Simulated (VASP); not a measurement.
A run of VASP 6.6.1:

INCAR

```
SYSTEM = LiSc3
  PREC = Accurate
  ENCUT = 520
  EDIFF = 1E-6
  ISMEAR = 0
  SIGMA = 0.1
  LREAL = .FALSE.
  LASPH = .TRUE.
  NELM = 100
  ALGO = Fast
  ISIF = 2
  LWAVE = .FALSE.
  LCHARG = .FALSE.
  GGA = PE
  NBANDS = 26
```

Contents of KPOINTS:

```
regular mesh
0
G
  12 12 4
  0 0 0
```

File POSCAR:

```
LiSc3
1.0
    2.3354185162     -2.3362427843      0.0000000000
    2.3354185162      2.3362427843      0.0000000000
    0.0000000000      0.0000000000      8.4581313275
Li Sc
1 3
Direct
    0.0000000000      0.0000000000      0.0000000000
    0.5000000000      0.5000000000      0.7636434437
    0.0000000000      0.0000000000      0.5000000000
    0.5000000000      0.5000000000      0.2363565563
```

Potentials or basis: VASP PAW PBE potentials, release 64 (Li_sv, Sc_sv).

The run is started by

```sh
$ cat potpaw_PBE.64/Li_sv/POTCAR potpaw_PBE.64/Sc_sv/POTCAR > POTCAR
$ mpirun -np 1 vasp_std > vasp.out
```

Hardware: 1 thread of AMD EPYC 9R45 96-Core Processor (Zen 5), on a shared host.

Question: Estimate the wall time of this run.

Answer: Run time: 9.9 min on 1 thread of AMD EPYC 9R45 96-Core Processor (Zen 5), on a shared host, peak memory 0.36 GiB. Counts: scf iterations 42, k points 129.
